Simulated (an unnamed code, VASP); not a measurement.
One calculation of LiGeBr3, two programs

```
Li Ge Br
1.0
     7.55555    0.00000    0.00000
     0.00000    7.55555    0.00000
     0.00000    0.00000    5.37169
Li Ge Br
2 2 6
Cartesian
  0.0000 3.7778 2.6858
  3.7778 0.0000 2.6858
  3.7778 3.7778 0.0000
  0.0000 0.0000 0.0000
  6.3124 2.5347 0.0000
  5.0209 6.3124 0.0000
  3.7778 3.7778 2.6858
  1.2431 5.0209 0.0000
  2.5347 1.2431 0.0000
  0.0000 0.0000 2.6858
```

Alike in both runs: functional PBE; k mesh 4 × 4 × 6; no spin polarisation.

The unnamed code relaxed the structure, and its values are those at the end. VASP's run is a single point on that final structure, the one shown.

```csv
,VASP,unnamed code
version,VASP 6.6.1,unnamed code
potentials or method,"VASP PAW PBE potentials, release 64 (Li_sv, Ge_d, Br)","scalar-relativistic, plane waves, PAW"
plane-wave cutoff (eV),520,420
occupations,"gaussian, width 0.01 eV",fixed
valence electrons in the cell,76,76
```

```tsv
	VASP	unnamed code	unnamed code less VASP
gap on the k mesh at the Fermi level (eV)	0.99	0.99	+0.001
least direct gap on the mesh (eV)	0.99	0.99	+0.001
```

Noted on VASP's run: the cutoff is under 1.25 times that of the potentials, so the pressure is a little rough.

Cost of the runs:

- unnamed code: 48 s of wall time on 1 thread of an Intel Xeon 6975P-C (Granite Rapids), started by `dft run input.yaml --threads 1 --pin off --max-ram 2560MiB --backend cpu --events-out ev --progress --plain --runs-dir out`.

Each run was timed once on a shared host, so it is rough. The unnamed code's time covers its whole relaxation, of 4 steps. The unnamed code was a development build.
